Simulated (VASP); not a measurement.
A run of VASP 6.6.1 is set up as follows.

The input INCAR:

```
ALGO = Normal ; EDIFF = 1E-6
ENCUT = 600 ; GGA = PS
GGA_COMPAT = F ; ISIF = 2
ISMEAR = -1 ; LASPH = T
LCHARG = F ; LREAL = F
LWAVE = F ; NBANDS = 11
NELM = 120 ; PREC = Accurate
SIGMA = 0.15
```

KPOINTS

```
k-points
0
Gamma
  14 14 14
```

The input POSCAR:

```
C
1.0
    1.2156238185      0.7018408639      3.3132004965
   -1.2156238185      0.7018408639      3.3132004965
    0.0000000000     -1.4036807378      3.3132004965
C
2
Direct
    0.8360000000      0.8360000000      0.8360000000
    0.1640000000      0.1640000000      0.1640000000
```

Potentials or basis: VASP PAW PBE potentials, release 64 (C).

Launch:

```console
$ cat potpaw_PBE.64/C/POTCAR > POTCAR
$ mpirun -np 1 vasp_std > vasp.out
```

Predict the pressure.

10.6 GPa.

Predict the largest force.

0.851 eV/Å.

Stress tensor (GPa, compression positive):
```
15.52  0.00  0.00
 0.00 15.52  0.00
 0.00  0.00  0.86
```

Caveat: the stress differs along the axes, from 1 to 16 GPa; this functional lacks dispersion, which binds layers or chains, so the pressure and a relaxed spacing across them are unreliable; the PAW data sets were made with another functional, which shifts forces and pressure a little.

Timing: the PBEsol single point behind this (2 atoms in its input) took 2.3 min of wall time on one MPI rank of Intel Xeon Platinum 8259CL (Skylake/Cascade Lake). The host was shared, so the time is rough.
